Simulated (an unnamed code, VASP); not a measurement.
**SiGe5: VASP beside the unnamed code**

```
CELL_PARAMETERS angstrom
3.02561 0.00000 0.00000
-1.51281 2.62026 0.00000
0.00000 0.00000 14.34184
ATOMIC_POSITIONS crystal
Si 0.00000 0.00000 0.00000
Ge 0.33333 0.66667 0.84924
Ge 0.66667 0.33333 0.66411
Ge 0.00000 0.00000 0.50000
Ge 0.33333 0.66667 0.33589
Ge 0.66667 0.33333 0.15076
```

Alike in both runs: functional PBE; k mesh 12 × 12 × 4; occupations gaussian, width 0.1 eV; no spin polarisation.

The unnamed code relaxed the structure, and its values are those at the end. VASP's run is a single point on that final structure, the one shown.

|  | VASP | unnamed code |
| --- | --- | --- |
| version | VASP 6.6.1 | unnamed code |
| potentials or method | VASP PAW PBE potentials, release 64 (Si, Ge_d) | scalar-relativistic, plane waves, PAW |
| plane-wave cutoff (eV) | 520 | 420 |
| valence electrons in the cell | 74 | 74 |

```csv
,VASP,unnamed code,unnamed code less VASP
gap on the k mesh at the Fermi level (eV),none,none,-
pressure (GPa),0.0,0.0,-0.02
```

A gap of «none» marks a metal or a gap that the smearing closes.

Cost of the runs:

- unnamed code: 73 s of wall time on 1 thread of an Intel Xeon 6975P-C (Granite Rapids), started by `dft run input.yaml --threads 1 --pin off --max-ram 2560MiB --backend cpu --events-out ev --progress --plain --runs-dir out`.

Each time is that of a single run on a host shared with other jobs, which can slow it. The unnamed code's time covers its whole relaxation, of 7 steps. The unnamed code was a development build. These times show the scale of the cost.
